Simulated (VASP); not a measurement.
Crystal: Cd.

```
Cd
1.0
     1.56320   -2.62912    0.00000
     1.56320    2.62912    0.00000
     0.00000    0.00000    5.51368
Cd
2
Direct
  0.66084 0.33916 0.25000
  0.33916 0.66084 0.75000
```

* Program: VASP 6.6.1
* Task: relaxation of cell and atoms
* Functional: PBE
* Potentials or basis: VASP PAW PBE potentials, release 64 (Cd)
* Cutoff: 500 eV
* k mesh: 20 × 20 × 10
* Occupations: gaussian, width 0.1 eV
* Spin: no spin polarisation

At the start: pressure 0.3 GPa; volume 22.66 Å³/atom.

Problem. Where does the relaxation end?

Solution. Over 14 steps the energy falls by 3.4 meV/atom and the volume is 23.10 Å³/atom (+1.9 %); space group Cmcm (No. 63, to 0.1 Å) before, P6_3/mmc (No. 194, to 0.1 Å).

Step by step:
| step | energy change (eV) | largest force (eV/Å) | pressure (GPa) | volume (Å³) |
| --- | --- | --- | --- | --- |
| 1 | 0.0000 | 0.0007 | 0.32 | 45.32 |
| 2 | -0.0009 | 0.0020 | 0.00 | 45.62 |
| 3 | -0.0012 | 0.0025 | -0.18 | 45.81 |
| 4 | -0.0011 | 0.0035 | -0.50 | 46.20 |
| 5 | -0.0013 | 0.0026 | -0.29 | 45.96 |
| 6 | -0.0020 | 0.0046 | -0.29 | 45.96 |
| 7 | -0.0040 | 0.0089 | -0.24 | 45.96 |
| 8 | -0.0052 | 0.0191 | 0.03 | 45.94 |
| 9 | -0.0060 | 0.0157 | 0.06 | 46.00 |
| 10 | -0.0065 | 0.0121 | 0.11 | 46.06 |
| 11 | -0.0065 | 0.0107 | 0.14 | 46.09 |
| 12 | -0.0066 | 0.0072 | -0.21 | 46.45 |
| 13 | -0.0067 | 0.0087 | -0.07 | 46.30 |
| 14 | -0.0068 | 0.0071 | 0.02 | 46.20 |

Final structure:
```yaml
crystal:
  lattice:
    - [1.50995, -2.60662, 0.00000]
    - [1.50995, 2.60662, 0.00000]
    - [0.00000, 0.00000, 5.86941]
  atoms:
    - { symbol: Cd, position: [0.66241, 0.33759, 0.25000] }
    - { symbol: Cd, position: [0.33759, 0.66241, 0.75000] }
```

Time and hardware: the PBE cell relaxation behind this (2 atoms in its input) took 59 min on one MPI rank of virtual AMD Turin. The command was `mpirun -np 1 vasp_std > vasp.out`. The host was shared with other jobs.
